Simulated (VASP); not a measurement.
# FeO (Fm-3m) in VASP: a series of runs

FeO is run at these levels: PBEsol; tasks: single point.

All numbers are computed with VASP 6.6.1; they aren't measurements. Logs are shortened: lines on timing, memory, paths and dates and some standing lists are left out, and cuts for length are marked.

## (1) The cell of the first run

The structure is cubic, space group Fm-3m (No. 225). Conventional cell: a = 4.311 Å, b = 4.311 Å, c = 4.311 Å, α = 90.00°, β = 90.00°, γ = 90.00°. Within 2.9 Å of Fe (site symmetry m-3m) lie 6 O at 2.16 Å. Within 2.9 Å of O (site symmetry m-3m) lie 6 Fe at 2.16 Å.

## (2) Single point, PBEsol, non-collinear spin, typed start, spin-orbit coupling

Contents of INCAR:

```
SYSTEM = FeO
PREC     = Accurate       ! precision mode
ENCUT    = 600            ! plane-wave cutoff, eV
EDIFF    = 1E-6           ! SCF threshold, eV
ISMEAR   = -1             ! smearing method
SIGMA    = 0.1            ! smearing width, eV
LREAL    = .False.        ! projectors in reciprocal space
LASPH    = .True.         ! aspherical terms in the spheres
NELM     = 200            ! most SCF steps
ALGO     = Normal         ! electronic algorithm
ISIF     = 2              ! what is computed and relaxed
LWAVE    = .False.        ! write WAVECAR
LCHARG   = .False.        ! write CHGCAR
LNONCOLLINEAR= .True.         ! non-collinear magnetism
MAGMOM   = 0 0 3.5 0 0 0  ! initial moments
LORBIT   = 11             ! projections on sites
LSORBIT  = .True.         ! spin-orbit coupling
GGA_COMPAT= .False.      
LORBMOM  = .True.       
LMAXMIX  = 4              ! l up to which the mixer works
GGA      = PS             ! functional
NBANDS   = 26             ! bands
```

Contents of KPOINTS:

```
Automatic mesh
0
Gamma
  7 7 7
  0 0 0
```

Contents of POSCAR:

```
FeO
1.0
    0.0000000000      2.1554000000      2.1554000000
    2.1554000000      0.0000000000      2.1554000000
    2.1554000000      2.1554000000      0.0000000000
Fe O
1 1
Direct
    0.0000000000      0.0000000000      0.0000000000
    0.5000000000      0.5000000000      0.5000000000
```

Potentials or basis: VASP PAW PBE potentials, release 64 (Fe, O).

Run with:

```
$ cat potpaw_PBE.64/Fe/POTCAR potpaw_PBE.64/O/POTCAR > POTCAR
$ mpirun -np 1 vasp_ncl > vasp.out
```

OUTCAR:

```text
SYSTEM = FeO
   PREC = Accurate
   ENCUT = 600
   EDIFF = 1E-6
   ISMEAR = -1
   LREAL = .False.
   LASPH = .True.
   NELM = 200
   ISIF = 2
   LNONCOLLINEAR = .True.
   LORBIT = 11
   LSORBIT = .True.
   GGA = PS

 ion  position               nearest neighbor table
   1  0.000  0.000  0.000-   2 2.16   2 2.16   2 2.16   2 2.16   2 2.16   2 2.16
   2  0.500  0.500  0.500-   1 2.16   1 2.16   1 2.16   1 2.16   1 2.16   1 2.16

  LATTYP: Found a face centered cubic cell.
 ALAT       =     4.3108000000

  Lattice vectors:

 A1 = (   0.0000000000,   2.1554000000,   2.1554000000)
 A2 = (   2.1554000000,   0.0000000000,   2.1554000000)
 A3 = (   2.1554000000,   2.1554000000,   0.0000000000)

Analysis of symmetry for initial positions (statically):
=====================================================================
 Subroutine PRICEL returns:
 Original cell was already a primitive cell.

 Routine SETGRP: Setting up the symmetry group for a
 face centered cubic supercell.

 Subroutine GETGRP returns: Found 48 space group operations
 (whereof 48 operations were pure point group operations)
 out of a pool of 48 trial point group operations.

The static configuration has the point symmetry O_h .

Analysis of symmetry for dynamics (positions and initial velocities):
=====================================================================
 Subroutine PRICEL returns:
 Original cell was already a primitive cell.

 Routine SETGRP: Setting up the symmetry group for a
 face centered cubic supercell.

 Subroutine GETGRP returns: Found 48 space group operations
 (whereof 48 operations were pure point group operations)
 out of a pool of 48 trial point group operations.

The dynamic configuration has the point symmetry O_h .

Analysis of structural, dynamic, and magnetic symmetry:
=====================================================================
 Subroutine PRICEL returns:
 Original cell was already a primitive cell.

 Routine SETGRP: Setting up the symmetry group for a
 face centered cubic supercell.

 Subroutine GETGRP returns: Found  8 space group operations
 (whereof  8 operations were pure point group operations)
 out of a pool of 48 trial point group operations.

The overall configuration has the point symmetry C_4h.

 Subroutine INISYM returns: Found  8 space group operations
 (whereof  8 operations are pure point group operations),
 and found     1 'primitive' translations

----------------------------------------------------------------------------------------

                                     Primitive cell

  volume of cell :      20.0269

  direct lattice vectors                    reciprocal lattice vectors
     0.000000000  2.155400000  2.155400000    -0.231975503  0.231975503  0.231975503
     2.155400000  0.000000000  2.155400000     0.231975503 -0.231975503  0.231975503
     2.155400000  2.155400000  0.000000000     0.231975503  0.231975503 -0.231975503

  length of vectors
     3.048195912  3.048195912  3.048195912     0.401793358  0.401793358  0.401793358

  position of ions in fractional coordinates (direct lattice)
     0.000000000  0.000000000  0.000000000
     0.500000000  0.500000000  0.500000000

  ion indices of the primitive-cell ions
   primitive index   ion index
                 1           1
                 2           2

----------------------------------------------------------------------------------------

 KPOINTS: Automatic mesh

Automatic generation of k-mesh.
 Grid dimensions read from file:
 generate k-points for:    7    7    7

 Generating k-lattice:

  Cartesian coordinates                     Fractional coordinates (reciprocal lattice)
    -0.033139358  0.033139358  0.033139358     0.142857143  0.000000000  0.000000000
     0.033139358 -0.033139358  0.033139358     0.000000000  0.142857143  0.000000000
     0.033139358  0.033139358 -0.033139358     0.000000000  0.000000000  0.142857143

  Length of vectors
     0.057399051  0.057399051  0.057399051

[... 94 lines left out ...]

 Free energy of the ion-electron system (eV)
  ---------------------------------------------------
  ext. energy  EPLUGINS =         0.00000000
  ---------------------------------------------------
  free energy    TOTEN  =       -15.87123273 eV

  energy without entropy =      -15.82568907  energy(sigma->0) =      -15.84846090

 E-fermi :   6.0397     XC(G=0): -12.4112

 val. band max:        6.0228746229   @ k =   0.2857   0.0000   0.0000
 cond. band min:       6.0411024870   @ k =   0.2857   0.0000   0.0000
 fundamental gap:      0.0182278641
 Fermi energy:         6.0396555939

 k-point     1 :       0.0000    0.0000    0.0000
  band No.  band energies     occupation
      1     -14.6257      1.00000
      2     -14.0680      1.00000
      3       2.1663      1.00000
      4       2.1806      1.00000
      5       2.2132      1.00000
      6       2.2233      1.00000
[... 685 lines left out ...]
     25      20.1671      0.00000
     26      21.1099      0.00000

 [... further k-points ...]

------------------------ aborting loop because EDIFF is reached ----------------------------------------

  FORCE on cell =-STRESS in cart. coord.  units (eV):
  Direction    XX          YY          ZZ          XY          YZ          ZX
  --------------------------------------------------------------------------------------
  -------------------------------------------------------------------------------------
  Total       -1.0352093     -1.0352093     -1.0400042      0.0000001      0.0000000      0.0000000
  in kB      -82.8180716    -82.8180716    -83.2016720      0.0000050      0.0000000      0.0000000
  external PRESSURE =     -82.9459384 kB  Pullay stress =       0.0000000 kB

 VOLUME and BASIS-vectors are now :
 -----------------------------------------------------------------------------
  energy-cutoff  :      600.00
  volume of cell :       20.03
      direct lattice vectors                 reciprocal lattice vectors
     0.000000000  2.155400000  2.155400000    -0.231975503  0.231975503  0.231975503
     2.155400000  0.000000000  2.155400000     0.231975503 -0.231975503  0.231975503
     2.155400000  2.155400000  0.000000000     0.231975503  0.231975503 -0.231975503

 POSITION                                       TOTAL-FORCE (eV/Angst)
 -----------------------------------------------------------------------------------
      0.00000      0.00000      0.00000         0.000000     -0.000000      0.000000
      2.15540      2.15540      2.15540         0.000000      0.000000     -0.000000
 -----------------------------------------------------------------------------------
    total drift:                               -0.000000     -0.000000     -0.000000

  FREE ENERGIE OF THE ION-ELECTRON SYSTEM (eV)
  ---------------------------------------------------
  free  energy   TOTEN  =       -15.8712327269 eV

  energy  without entropy=      -15.8256890696  energy(sigma->0) =      -15.84846090

 orbital moment (x)

 # of ion     p       d       tot
 ----------------------------------------
  1         0.000   0.000   0.000
  2        -0.000   0.000  -0.000
 ----------------------------------------
           -0.000   0.000   0.000

 orbital moment (y)

 # of ion     p       d       tot
 ----------------------------------------
  1         0.000   0.000   0.000
  2         0.000   0.000   0.000
 ----------------------------------------
            0.000   0.000   0.000

 orbital moment (z)

 # of ion     p       d       tot
 ----------------------------------------
  1        -0.000   0.070   0.070
  2         0.001   0.000   0.001
 ----------------------------------------
            0.001   0.070   0.071

 Spin-Orbit-Coupling matrix elements

 Ion:    1  E_soc:     -0.0129498
 l=   1
     0.0000000    -0.0001464    -0.0001422
    -0.0001464     0.0000000    -0.0001464
    -0.0001422    -0.0001464     0.0000000
 l=   2
     0.0000000    -0.0003818     0.0000000    -0.0003818    -0.0007804
    -0.0003818     0.0000000    -0.0014983    -0.0004963    -0.0005015
     0.0000000    -0.0014983     0.0000000    -0.0014983     0.0000000
    -0.0003818    -0.0004963    -0.0014983     0.0000000    -0.0005015
    -0.0007804    -0.0005015     0.0000000    -0.0005015     0.0000000
 l=   3
     0.0000000     0.0000000     0.0000000     0.0000000     0.0000000     0.0000000     0.0000000
     0.0000000     0.0000000     0.0000000     0.0000000     0.0000000     0.0000000     0.0000000
     0.0000000     0.0000000     0.0000000     0.0000000     0.0000000     0.0000000     0.0000000
     0.0000000     0.0000000     0.0000000     0.0000000     0.0000000     0.0000000     0.0000000
     0.0000000     0.0000000     0.0000000     0.0000000     0.0000000     0.0000000     0.0000000
     0.0000000     0.0000000     0.0000000     0.0000000     0.0000000     0.0000000     0.0000000
     0.0000000     0.0000000     0.0000000     0.0000000     0.0000000     0.0000000     0.0000000

 Ion:    2  E_soc:     -0.0000947
 l=   1
     0.0000000    -0.0000016    -0.0000441
    -0.0000016     0.0000000    -0.0000016
    -0.0000441    -0.0000016     0.0000000
 l=   2
     0.0000000     0.0000000     0.0000000     0.0000000     0.0000000
     0.0000000     0.0000000     0.0000000     0.0000000     0.0000000
     0.0000000     0.0000000     0.0000000     0.0000000     0.0000000
     0.0000000     0.0000000     0.0000000     0.0000000     0.0000000
     0.0000000     0.0000000     0.0000000     0.0000000     0.0000000
 l=   3
     0.0000000     0.0000000     0.0000000     0.0000000     0.0000000     0.0000000     0.0000000
     0.0000000     0.0000000     0.0000000     0.0000000     0.0000000     0.0000000     0.0000000
     0.0000000     0.0000000     0.0000000     0.0000000     0.0000000     0.0000000     0.0000000
     0.0000000     0.0000000     0.0000000     0.0000000     0.0000000     0.0000000     0.0000000
     0.0000000     0.0000000     0.0000000     0.0000000     0.0000000     0.0000000     0.0000000
     0.0000000     0.0000000     0.0000000     0.0000000     0.0000000     0.0000000     0.0000000
     0.0000000     0.0000000     0.0000000     0.0000000     0.0000000     0.0000000     0.0000000

 total charge

# of ion       s       p       d       tot
------------------------------------------
    1        0.292   0.364   6.086   6.742
    2        1.548   3.416   0.000   4.964
--------------------------------------------------
tot          1.840   3.780   6.086  11.706

 magnetization (x)

# of ion       s       p       d       tot
------------------------------------------
    1        0.000   0.000   0.000   0.000
    2        0.000   0.000   0.000   0.000
--------------------------------------------------
tot          0.000   0.000   0.000   0.000

 magnetization (y)

# of ion       s       p       d       tot
------------------------------------------
    1        0.000   0.000   0.000   0.000
    2        0.000   0.000   0.000   0.000
--------------------------------------------------
tot          0.000   0.000   0.000   0.000

 magnetization (z)

# of ion       s       p       d       tot
------------------------------------------
    1        0.027   0.021   3.557   3.605
    2        0.030   0.270   0.000   0.300
--------------------------------------------------
tot          0.057   0.291   3.557   3.905
```

Wall time 2 min (1 thread of Intel Xeon (Emerald Rapids), shared host); peak memory 0.23 GiB.

What came out:

* Free energy: -15.8712 eV
* Pressure: -8.3 GPa
* Net moment: 3.99 μB per cell
* Valence electrons inside the program's atomic spheres: Fe 6.74; O 4.96

Moments on the atoms (μB; x, y, z):
```
Fe  0.00 0.00 3.60
O   0.00 0.00 0.30
```

Caveat: the k points lie up to 0.36 Å⁻¹ apart; the PAW data sets were made with another functional, which shifts forces and pressure a little; a cell with one magnetic atom can't hold antiferromagnetic order, which such compounds often take.

## (3) Single point, PBEsol, non-collinear spin, typed start, spin-orbit coupling

Contents of INCAR:

```
SYSTEM = FeO
ALGO = Normal
EDIFF = 1E-6
ENCUT = 600
GGA = PS
GGA_COMPAT = .False.
ISIF = 2
ISMEAR = -1
LASPH = .True.
LCHARG = .True.
LMAXMIX = 4
LORBIT = 11
LORBMOM = .True.
LREAL = .False.
LSORBIT = .True.
LVHAR = .True.
LWAVE = .False.
MAGMOM = 3.5 0 0 0 0 0
NBANDS = 26
NELM = 200
PREC = Accurate
SIGMA = 0.1
```

Contents of KPOINTS:

```
k-points
0
Gamma
  7 7 7
  0 0 0
```

POSCAR is that of step 2.

Potentials or basis: VASP PAW PBE potentials, release 64 (Fe, O).

Run with:

```
$ cat potpaw_PBE.64/Fe/POTCAR potpaw_PBE.64/O/POTCAR > POTCAR
$ mpirun -np 1 vasp_ncl > vasp.out
```

It took 1.9 min on 1 thread of Intel Xeon (Emerald Rapids), shared host; peak memory 0.23 GiB.

The run converged. Its results:

```
Free energy                                           : -15.8712 eV
Pressure                                              : -8.3 GPa
Net moment                                            : 3.99 μB per cell
Valence electrons inside the program's atomic spheres : Fe 6.74; O 4.96
```

Moments on the atoms (μB; x, y, z):
```
Fe  3.60 0.00 0.00
O   0.30 0.00 0.00
```

Caveat: the k points lie up to 0.36 Å⁻¹ apart; the PAW data sets were made with another functional, which shifts forces and pressure a little; a cell with one magnetic atom can't hold antiferromagnetic order, which such compounds often take.

## (4) Single point, PBEsol, non-collinear spin, typed start, spin-orbit coupling

Contents of INCAR:

```
PREC = Accurate
ENCUT = 600
EDIFF = 1E-6
ISMEAR = -1
SIGMA = 0.1
LREAL = F
LASPH = T
NELM = 200
ALGO = Normal
ISIF = 2
LWAVE = F
LCHARG = F
MAGMOM = 2.021 2.021 2.021 0 0 0
LORBIT = 11
LSORBIT = T
GGA_COMPAT = F
LORBMOM = T
LMAXMIX = 4
GGA = PS
NBANDS = 26
```

Contents of KPOINTS:

```
Automatic mesh
0
Gamma
  7 7 7
```

POSCAR is that of step 3.

Run with:

```
$ cat potpaw_PBE.64/Fe/POTCAR potpaw_PBE.64/O/POTCAR > POTCAR
$ mpirun -np 1 vasp_ncl > vasp.out
```

Run time: 1.8 min. Hardware: 1 thread of Intel Xeon (Emerald Rapids), shared host; peak memory 0.23 GiB.

Results (log left out):

* Free energy: -15.8713 eV
* Pressure: -8.3 GPa
* Net moment: 3.99 μB per cell
* Valence electrons inside the program's atomic spheres: Fe 6.74; O 4.96

Moments on the atoms (μB; x, y, z):
```
Fe  2.08 2.08 2.08
O   0.17 0.17 0.17
```

Caveat: the k points lie up to 0.36 Å⁻¹ apart; the PAW data sets were made with another functional, which shifts forces and pressure a little; a cell with one magnetic atom can't hold antiferromagnetic order, which such compounds often take.
